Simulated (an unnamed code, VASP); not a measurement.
# One calculation of TaSe2, two programs

```xyz
3
Lattice="3.4712 0.0000 0.0000 -1.7356 3.0061 0.0000 0.0000 0.0000 26.7042" Properties=species:S:1:pos:R:3 pbc="T T T"
Se    0.0000    2.0041   11.6760
Se    0.0000    2.0041   15.0281
Ta    1.7356    1.0020   13.3521
```

Alike in both runs: task single point; functional PBE; k mesh 12 × 12 × 1; occupations gaussian, width 0.05 eV; no spin polarisation.

```csv
,VASP,unnamed code
version,VASP 6.6.1,unnamed code
potentials or method,"VASP PAW PBE potentials, release 64 (Se, Ta_pv), cutoff 400 eV","plane-wave PAW, scalar-relativistic"
valence electrons in the cell,23,45
```

```tsv
	VASP	unnamed code	unnamed code less VASP
rms of the force components (eV/Å)	0.014	0.001	-0.0127
```

VASP's potentials hold 23 valence electrons a cell and the unnamed code's 45, so a difference there can come from the potentials and not from the codes. The unnamed code's warnings: slab cell height set.

Spin-orbit coupling is off throughout.

Run times:

- unnamed code: 11 s of wall time on 8 threads of an Intel Xeon at 2.7 GHz, started by `dft run input.yaml --threads 8 --pin off --max-ram 14336MiB --backend cpu --events-out ev --progress --plain --runs-dir out`.

Each run was timed once on a shared host, so it is rough. A time includes anything else that the run computed. The unnamed code was a development build.
